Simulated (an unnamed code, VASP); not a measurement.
Two plane-wave programs on HfO2

POSCAR

```
HfO2
1.0
    3.6048407432      0.0000000000      0.0000000000
    0.0000000000      3.6048407432      0.0000000000
    0.0000000000      0.0000000000      5.2399198202
Hf O
2 4
Direct
    0.0000000000      0.0000000000      0.0000000000
    0.5000000000      0.5000000000      0.5000000000
    0.0000000000      0.5000000000      0.1972078800
    0.5000000000      0.0000000000      0.3027921200
    0.5000000000      0.0000000000      0.8027921200
    0.0000000000      0.5000000000      0.6972078800
```

File INCAR.step1:

```
SYSTEM = HfO2
  PREC = Accurate
  ENCUT = 520
  ISMEAR = -1
  SIGMA = 0.05
  LREAL = .FALSE.
  LASPH = .TRUE.
  NELM = 60
  NBANDS = 31
  GGA = PE
  ALGO = Normal
  EDIFF = 1E-4
  LWAVE = .TRUE.
  LCHARG = .FALSE.
```

The input INCAR.step2:

```
SYSTEM = HfO2
  PREC = Accurate
  ENCUT = 520
  EDIFF = 1E-6
  ISMEAR = -1
  SIGMA = 0.05
  LREAL = .FALSE.
  LASPH = .TRUE.
  NELM = 60
  ALGO = Normal
  ISIF = 2
  LWAVE = .FALSE.
  LCHARG = .FALSE.
  METAGGA = R2SCAN
  LMIXTAU = .TRUE.
  NBANDS = 31
  ISTART = 1
```

KPOINTS

```
Automatic mesh
0
G
  8 8 5
  0 0 0
```

The input input.yaml:

```yaml
crystal:
  lattice:
    - [3.6048407432, 0.0, 0.0]
    - [0.0, 3.6048407432, 0.0]
    - [0.0, 0.0, 5.2399198202]
  atoms:
    - { symbol: Hf, position: [0.0, 0.0, 0.0] }
    - { symbol: Hf, position: [0.5, 0.5, 0.5] }
    - { symbol: O, position: [0.0, 0.5, 0.19720788] }
    - { symbol: O, position: [0.5, 0.0, 0.30279212] }
    - { symbol: O, position: [0.5, 0.0, 0.80279212] }
    - { symbol: O, position: [0.0, 0.5, 0.69720788] }
hamiltonian:
  xc: r2scan
  pseudopotentials: { kind: paw }
kpoints:
  mp_grid: { grid: [8, 8, 5] }
scf:
  occupations: { method: fermi_dirac, width: 0.05 }
output:
  forces: true
  stress: true
  eigenvalues: true
```

Alike in both runs: task single point; functional r2SCAN; k mesh 8 × 8 × 5; occupations fermi-dirac, width 0.05 eV; no spin polarisation.

|  | VASP | unnamed code |
| --- | --- | --- |
| version | VASP 6.6.1 | unnamed code |
| potentials or method | VASP PAW PBE potentials, release 64 (Hf_pv, O) | unnamed-code PAW |
| plane-wave cutoff (eV) | 520 | 500 |
| valence electrons in the cell | 44 | 76 |

```csv
,VASP,unnamed code,unnamed code less VASP
gap on the k mesh at the Fermi level (eV),5.13,5.16,+0.021
least direct gap on the mesh (eV),5.20,5.22,+0.015
pressure (GPa),-9.5,-6.0,+3.51
"traceless stress, the component that is largest in VASP (GPa)",0.61,0.45,-0.163
rms of the force components (eV/Å),0.103,0.070,-0.0325
```

VASP's potentials were made for PBE, not for r2SCAN. Atom by atom the forces differ by 0.033 eV/Å (rms over components). With one functional, cell and mesh, what is left measures potentials, basis and numerics. VASP's potentials hold 44 valence electrons a cell and the unnamed code's 76, so a difference there can come from the potentials and not from the codes.

Neither program's run includes spin-orbit coupling. Noted on the unnamed code's run: odd divisions of the mesh miss points on the zone boundary, where band edges often lie, so the gap on the mesh can be too wide.

Cost of the runs:

|  | VASP | unnamed code |
| --- | --- | --- |
| wall time | not given | 13 s |
| run on | 1 core | 1 thread |
| processor | AMD EPYC 9R45 (Zen 5) | Intel Xeon at 2.3 GHz |
| launch command | `mpirun -np 1 vasp_std > vasp.out` | `dft run input.yaml --threads 1 --pin off --max-ram 3584MiB --backend cpu --events-out ev --progress --plain --runs-dir out` |

Each run was timed once on a host shared with other jobs, which can slow it. A time includes anything else that the run computed. The unnamed code was a development build.
